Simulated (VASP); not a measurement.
Input of a VASP 6.6.1 run:

File INCAR:

```
ALGO = Normal
DIPOL = 0.5 0.5 0.500
EDIFF = 1E-6
ENCUT = 520
GGA = PE
IDIPOL = 3
ISIF = 2
ISMEAR = -1
LASPH = T
LCHARG = F
LDIPOL = T
LREAL = F
LWAVE = F
NBANDS = 28
NELM = 100
PREC = Accurate
SIGMA = 0.1
```

The input KPOINTS:

```
k-points
0
Gamma
  10 10 1
```

File POSCAR:

```
Mo
1.0
    4.4701026544      0.0000000000      0.0000000000
   -2.2350513272      3.8712224563      0.0000000000
    0.0000000000      0.0000000000     17.8249000000
Mo
3
Direct
    0.1666666667      0.3333333333      0.4756513290
    0.5000000000      1.0000000000      0.5000000022
    0.8333333333      0.6666666667      0.5243486685
```

Potentials or basis: VASP PAW PBE potentials, release 64 (Mo_sv).

The run is started by

```sh
$ cat potpaw_PBE.64/Mo_sv/POTCAR > POTCAR
$ mpirun -np 1 vasp_std > vasp.out
```

Task: What does it give for the band gap on the k mesh?

Result: Zero (band 21 reaches -1.40 eV, above the bottom of band 22 at -1.86 eV).

Task: Estimate the largest force.

Result: 0.014 eV/Å.

Forces in eV/Å, atoms in the order of the input:
```
Mo   0.000  0.000 -0.014
Mo   0.000  0.000  0.000
Mo   0.000  0.000  0.014
```

Timing: the PBE single point behind this (3 atoms in its input) took 99 s (wall time) on one MPI rank of Intel Xeon 6975P-C (Granite Rapids). The host was shared with other jobs.
